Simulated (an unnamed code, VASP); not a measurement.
# AlGaAs2: VASP beside the unnamed code

File POSCAR:

```
AlGaAs2
1.0
    3.6263799480      0.0000000000      0.0000000000
    0.0000000000      3.6263799480      0.0000000000
    0.0000000000      0.0000000000      5.1097692483
Al Ga As
1 1 2
Direct
    0.5000000000      0.5000000000      0.5000000000
    0.0000000000      0.0000000000      0.0000000000
    0.5000000000      0.0000000000      0.7390831726
    0.0000000000      0.5000000000      0.2609168274
```

File INCAR.step1:

```
PREC = Accurate ; ENCUT = 550
ISMEAR = 0 ; SIGMA = 0.1
LREAL = F ; LASPH = T
NELM = 120 ; GGA = PE
ALGO = Normal ; EDIFF = 1E-5
LWAVE = T ; LCHARG = F
GGA_COMPAT = F ; IBRION = 2
ISIF = 3 ; EDIFFG = -0.005
NELMIN = 4 ; NSW = 100
```

Contents of INCAR.step2:

```
PREC = Accurate ; ENCUT = 550
EDIFF = 1E-7 ; ISMEAR = 0
SIGMA = 0.1 ; LREAL = F
LASPH = T ; NELM = 120
ALGO = Normal ; ISIF = 3
LWAVE = F ; LCHARG = F
METAGGA = R2SCAN ; LMIXTAU = T
IBRION = 2 ; NSW = 80
EDIFFG = -0.05 ; ISTART = 1
GGA_COMPAT = F ; NELMIN = 4
```

Contents of KPOINTS:

```
regular mesh
0
Gamma
  6 6 4
```

Input for the unnamed code:

```yaml
crystal:
  lattice:
    - [3.626379948, 0.0, 0.0]
    - [0.0, 3.626379948, 0.0]
    - [0.0, 0.0, 5.1097692483]
  atoms:
    - { symbol: Al, position: [0.5, 0.5, 0.5] }
    - { symbol: Ga, position: [0.0, 0.0, 0.0] }
    - { symbol: As, position: [0.5, 0.0, 0.7390831726] }
    - { symbol: As, position: [0.0, 0.5, 0.2609168274] }
basis:
  ecutwfc: 500
kpoints:
  mp_grid: { grid: [6, 6, 4] }
hamiltonian:
  xc: r2scan
scf:
  occupations: { method: gaussian, width: 0.1 }
output:
  forces: true
  stress: true
  eigenvalues: true
relax:
  adjacent_minimum: "off"
  f_tol: 0.05
  max_steps: 60
  cell: { stress_tol: 0.5 }
```

Alike in both runs: task relaxation of cell and atoms; functional r2SCAN; k mesh 6 × 6 × 4; occupations gaussian, width 0.1 eV; no spin polarisation.

```csv
,VASP,unnamed code
version,VASP 6.6.1,unnamed code
potentials or method,"VASP PAW PBE potentials, release 64 (Al, Ga_d, As)","scalar-relativistic, plane waves, PAW"
plane-wave cutoff (eV),550,500
valence electrons in the cell,26,46
```

```tsv
	VASP	unnamed code	unnamed code less VASP
gap on the k mesh at the Fermi level, each at its own relaxed structure (eV)	1.47	1.46	-0.010
relaxed volume (Å³/atom)	22.74	22.85	+0.111
relaxed length of the cell vector where the two differ most in proportion (Å)	5.646	5.673	+0.0268
```

VASP's potentials were made for PBE, not for r2SCAN. VASP's potentials hold 26 valence electrons a cell and the unnamed code's 46, so a difference there can come from the potentials and not from the codes.

Noted on VASP's run: the volume moved by over 15 %.

Time and hardware:

- unnamed code: 89 s of wall time on 1 thread of an Arm Neoverse V2, started by `dft run input.yaml --threads 1 --pin off --max-ram 2560MiB --backend cpu --events-out ev --progress --plain --runs-dir out`.

Each time is that of a single run on a shared host, so it is rough. The unnamed code's time covers its whole relaxation, of 6 steps. The unnamed code was a development build.
